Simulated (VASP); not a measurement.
MgSe, 16 atoms in the cell. The typed cell holds 16 atoms: a = 7.692 Å, b = 7.692 Å, c = 6.416 Å, α = 90.00°, β = 90.00°, γ = 120.00°. 

```yaml
Program: VASP 6.6.1
Task: single point
Functional: PBE
Potentials_or_basis: VASP PAW PBE potentials, release 64 (Mg, Se)
Cutoff: 520 eV
k_mesh: 3 × 3 × 3
Occupations: fermi-dirac, width 0.086 eV
Spin: no spin polarisation
Dipole_correction: no
Further_INCAR_settings: LREAL = Auto; ALGO = Normal; EDIFF = 1e-06; NBANDS = 46
```

Potentials or basis: VASP PAW PBE potentials, release 64 (Mg, Se).

Run with:

```sh
$ cat potpaw_PBE.64/Mg/POTCAR potpaw_PBE.64/Se/POTCAR > POTCAR
$ mpirun -np 1 vasp_std > vasp.out
```

Hardware: 1 thread of Intel(R) Xeon(R) Platinum 8259CL CPU @ 2.50GHz (Skylake/Cascade Lake), on a shared host.

Question: Estimate the wall time of this run.

Answer: It took 4.4 min on 1 thread of Intel(R) Xeon(R) Platinum 8259CL CPU @ 2.50GHz (Skylake/Cascade Lake), with other jobs on the host, peak memory 0.48 GiB. Counts: scf iterations 13, k points 14.
